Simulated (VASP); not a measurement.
NaB, 2 atoms in the cell. It takes space group P6/mmm (No. 191, hexagonal). The conventional cell has a = 2.694 Å, b = 2.694 Å, c = 5.019 Å, α = 90.00°, β = 90.00°, γ = 120.00°. Within 3.3 Å of Na (site symmetry 6/mmm) lie 2 B at 2.51 Å and 6 Na at 2.69 Å. B (site symmetry 6/mmm) has 2 Na at 2.51 Å and 6 B at 2.69 Å within 3.3 Å. The cell was generated, and may not be a known phase.

| Item | Value |
| --- | --- |
| Program | VASP 6.6.1 |
| Task | single point |
| Functional | PBE |
| Potentials or basis | VASP PAW PBE potentials, release 64 (Na_pv, B) |
| Cutoff | 500 eV |
| k mesh | 24 × 24 × 12 |
| Occupations | gaussian, width 0.1 eV |
| Spin | no spin polarisation |
| Dipole correction | no |
| Further INCAR settings | ALGO = Normal; EDIFF = 1e-06; NBANDS = 12 |

Potentials or basis: VASP PAW PBE potentials, release 64 (Na_pv, B).

Command:

```sh
$ cat potpaw_PBE.64/Na_pv/POTCAR potpaw_PBE.64/B/POTCAR > POTCAR
$ mpirun -np 1 vasp_std > vasp.out
```

Hardware: 1 thread of Intel(R) Xeon(R) Processor (Emerald Rapids) (shared host).

Q: How long does it take, and how much memory?

A: Wall time 100 s on 1 thread of Intel(R) Xeon(R) Processor (Emerald Rapids), with other jobs on the host, peak memory 0.25 GiB. Counts: scf iterations 13, k points 427.
